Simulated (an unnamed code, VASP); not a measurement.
# MgTl in VASP and in the unnamed code

File INCAR:

```
ALGO = Normal ; EDIFF = 1E-8
ENCUT = 520 ; ISIF = 2
ISMEAR = -1 ; LASPH = True
LCHARG = False ; LEFG = True
LREAL = False ; LWAVE = False
NBANDS = 14 ; NELM = 100
PREC = Accurate ; SIGMA = 0.05
```

Contents of KPOINTS:

```
k-points
0
Gamma
  9 9 9
```

POSCAR

```
MgTl
1.0
    3.6350000000      0.0363500000      0.0363500000
    0.0363500000      3.6350000000      0.0363500000
    0.0363500000      0.0363500000      3.6350000000
Mg Tl
1 1
Direct
    0.0000000000      0.0000000000      0.0000000000
    0.5000000000      0.5000000000      0.5000000000
```

Input for the unnamed code:

```yaml
crystal:
  lattice:
    - [3.635, 0.03635, 0.03635]
    - [0.03635, 3.635, 0.03635]
    - [0.03635, 0.03635, 3.635]
  atoms:
    - { symbol: Mg, position: [0.0, 0.0, 0.0] }
    - { symbol: Tl, position: [0.5, 0.5, 0.5] }
kpoints:
  mp_grid: { grid: [9, 9, 9] }
scf:
  occupations: { method: fermi_dirac, width: 0.05 }
hamiltonian:
  xc: lda
  pseudopotentials: { kind: paw }
output:
  forces: true
  stress: true
  eigenvalues: true
  efg: { contact_densities: true }
  write_density: true
  write_potential: true
  elf: true
  volumetric_format: npy
```

Change from the starting cell: equal xy, yz and zx shear strains of +2 %, PAW files.

Alike in both runs: task electric field gradients; functional LDA; k mesh 9 × 9 × 9; occupations fermi-dirac, width 0.05 eV; no spin polarisation.

|  | VASP | unnamed code |
| --- | --- | --- |
| version | VASP 6.6.1 | unnamed code |
| potentials or method | VASP PAW LDA potentials, release 64 (Mg, Tl_d) | PAW with the unnamed code's default frozen-core files, scalar-relativistic |
| plane-wave cutoff (eV) | 520 | 420 |
| valence electrons in the cell | 15 | 23 |

|  | VASP | unnamed code | unnamed code less VASP |
| --- | --- | --- | --- |
| pressure (GPa) | -2.7 | -2.4 | +0.26 |
| traceless stress, the component that is largest in VASP (GPa) | 0.09 | 0.08 | -0.006 |
| size of Vzz on the site where it differs most (V/Å²) | 40.2 | 36.3 | -3.86 |

LDA's correlation is that of Perdew and Zunger in VASP and of Perdew and Wang (1992) in the unnamed code. VASP's potentials hold 15 valence electrons a cell and the unnamed code's 23, so a difference there can come from the potentials and not from the codes.

Neither program's run includes spin-orbit coupling.

Run times:

|  | VASP | unnamed code |
| --- | --- | --- |
| wall time | not given | 7.4 s |
| run on | 1 core | 1 thread |
| processor | Intel Xeon Platinum 8259CL (Skylake/Cascade Lake) | Arm Neoverse V1 |
| launch command | `mpirun -np 1 vasp_std > vasp.out` | `dft run input.yaml --threads 1 --pin off --max-ram 3072MiB --backend cpu --events-out ev --progress --plain --runs-dir out` |

Each time is that of a single run on a shared host, so it is rough. A time includes anything else that the run computed. The unnamed code was a development build.
